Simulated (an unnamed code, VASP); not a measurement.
# Zn4SeS3: VASP beside the unnamed code

```
Zn Se S
1.0
     3.89523    0.00000    0.00000
    -1.94762    3.37337    0.00000
     0.00000    0.00000   12.78720
Zn Se S
4 1 3
Cartesian
  1.9476 1.1245 0.0005
  1.9476 1.1245 6.5383
  0.0000 0.0000 3.1247
  0.0000 0.0000 9.6571
  0.0000 0.0000 5.6076
  1.9476 1.1245 2.3656
  1.9476 1.1245 8.8921
  0.0000 0.0000 12.0218
```

Alike in both runs: functional PBE; k mesh 12 × 12 × 2; occupations gaussian, width 0.02 eV; no spin polarisation.

The unnamed code relaxed the structure, and its values are those at the end. VASP's run is a single point on that final structure, the one shown.

```csv
,VASP,unnamed code
version,VASP 6.6.1,unnamed code
potentials or method,"VASP PAW PBE potentials, release 64 (Zn, Se, S)","scalar-relativistic, plane waves, PAW"
plane-wave cutoff (eV),520,420
valence electrons in the cell,72,82
```

VASP gave:

* gap on the k mesh at the Fermi level (eV): 1.51
* least direct gap on the mesh (eV): 1.51
* pressure (GPa): 0.2

**Question.** Estimate the unnamed code's values.

**Answer.** gap on the k mesh at the Fermi level (eV): 1.51; least direct gap on the mesh (eV): 1.51; pressure (GPa): 0.0.

VASP's potentials hold 72 valence electrons a cell and the unnamed code's 82, so a difference there can come from the potentials and not from the codes.

Run times:

|  | VASP | unnamed code |
| --- | --- | --- |
| wall time | not given | 15 s |
| run on | 1 core | 4 threads |
| processor | AMD EPYC 9R14 (Zen 4) | AMD EPYC 7R43 (Zen 3) |
| launch command | `mpirun -np 1 vasp_std > vasp.out` | `dft run input.yaml --threads 4 --pin off --max-ram 8192MiB --backend cpu --events-out ev --progress --plain --runs-dir out` |

Each run was timed once on a host shared with other jobs, which can slow it. The unnamed code's time covers its whole relaxation, of 2 steps. The unnamed code was a development build.
